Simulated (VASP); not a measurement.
Wanted: the native input for a VASP 6.6.1 run.

```
Task                   : single point
Functional             : r2SCAN
Potentials or basis    : VASP PAW PBE potentials, release 64 (Na_pv, F)
Cutoff                 : 520 eV
k mesh                 : 12 × 12 × 6
Occupations            : gaussian, width 0.01 eV
Spin                   : no spin polarisation
Dipole correction      : no
Further INCAR settings : ALGO = Normal; EDIFF = 1e-06; NBANDS = 22
```

NaF:

```
Na F
1.0
     3.88161    0.00000    0.00000
    -1.94080    3.36157    0.00000
     0.00000    0.00000    4.54542
Na F
2 2
Cartesian
  0.0000 2.2410 1.1364
  1.9408 1.1205 3.4091
  1.9408 1.1205 1.1364
  0.0000 2.2410 3.4091
```

This cell differs from its parent crystal: epitaxial xy strain +0.3%.

The input as run:

POSCAR

```
NaF
1.0
    3.8816050879      0.0000000000      0.0000000000
   -1.9408025440      3.3615686136      0.0000000000
    0.0000000000      0.0000000000      4.5454176058
Na F
2 2
Direct
    0.3333333333      0.6666666667      0.2500000000
    0.6666666667      0.3333333333      0.7500000000
    0.6666666667      0.3333333333      0.2500000000
    0.3333333333      0.6666666667      0.7500000000
```

INCAR.step1

```
  PREC = Accurate
  ENCUT = 520
  ISMEAR = 0
  SIGMA = 0.01
  LREAL = F
  LASPH = T
  NELM = 100
  NBANDS = 22
  GGA = PE
  ALGO = Normal
  EDIFF = 1E-4
  LWAVE = T
  LCHARG = F
```

INCAR.step2

```
  PREC = Accurate
  ENCUT = 520
  EDIFF = 1E-6
  ISMEAR = 0
  SIGMA = 0.01
  LREAL = F
  LASPH = T
  NELM = 100
  ALGO = Normal
  ISIF = 2
  LWAVE = F
  LCHARG = F
  METAGGA = R2SCAN
  LMIXTAU = T
  NBANDS = 22
  ISTART = 1
```

KPOINTS

```
regular mesh
0
Gamma
  12 12 6
```

Potentials or basis: VASP PAW PBE potentials, release 64 (Na_pv, F).

Run with:

```bash
$ cat potpaw_PBE.64/Na_pv/POTCAR potpaw_PBE.64/F/POTCAR > POTCAR
$ cp INCAR.step1 INCAR
$ mpirun -np 1 vasp_std > vasp.out
$ cp INCAR.step2 INCAR
$ mpirun -np 1 vasp_std > vasp.out
```

Results of the run:

```yaml
Pressure: -0.7 GPa
Band_gap_on_the_k_mesh: 6.33 eV
```

Caveat: the cell differs from its parent crystal (epitaxial xy strain +0.3%); the PAW data sets were made with another functional, which shifts forces and pressure a little.

Wall time 2.5 min on 1 thread of Intel(R) Xeon(R) 6975P-C (Granite Rapids), with other jobs on the host, peak memory 0.22 GiB.
